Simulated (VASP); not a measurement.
Set up this calculation in VASP 6.6.1, as the native input.

```
Task                   : electric field gradients
Functional             : PBE
Potentials or basis    : VASP PAW PBE potentials, release 64 (Mg)
Cutoff                 : 520 eV
k mesh                 : 16 × 16 × 16
Occupations            : fermi-dirac, width 0.05 eV
Spin                   : no spin polarisation
Dipole correction      : no
Further INCAR settings : ALGO = Normal; EDIFF = 1e-08; NBANDS = 7
```

The structure of Mg lies in POSCAR:

```
Mg
1.0
   -1.4912650000      1.4912650000      1.4765000000
    1.4912650000     -1.4912650000      1.4765000000
    1.4912650000      1.4912650000     -1.4765000000
Mg
1
Direct
    0.0000000000      0.0000000000      0.0000000000
```

This isn't the form of Mg at room conditions, which is hcp.

This cell differs from its parent crystal: equal xx and yy strain of +1 %.

The input as run:

INCAR

```
SYSTEM = Mg
PREC = Accurate
ENCUT = 520
EDIFF = 1E-8
ISMEAR = -1
SIGMA = 0.05
LREAL = .False.
LASPH = .True.
NELM = 120
ALGO = Normal
ISIF = 2
LWAVE = .False.
LCHARG = .False.
GGA = PE
LEFG = .True.
NBANDS = 7
GGA_COMPAT = .False.
```

KPOINTS

```
Automatic mesh
0
Gamma
  16 16 16
  0 0 0
```

Potentials or basis: VASP PAW PBE potentials, release 64 (Mg).

Run with:

```sh
$ cat potpaw_PBE.64/Mg/POTCAR > POTCAR
$ mpirun -np 1 vasp_std > vasp.out
```

Results of the run:

```yaml
Pressure: 58.9 GPa
Band_gap_on_the_k_mesh: zero (bands 1 and 2 overlap by 4.81 eV)
Largest_electric_field_gradient_by_atom: Mg -0.5 V/Å²
```

Caveat: the cell differs from its parent crystal (equal xx and yy strain of +1 %); the cell stands under pressure; without QUAD_EFG the Cq values of the log hold for a quadrupole moment of 1 mb, not for the nuclei.

It took 22 s on 1 thread of AMD EPYC 7R13 Processor (Zen 3), on a shared host, peak memory 0.12 GiB.
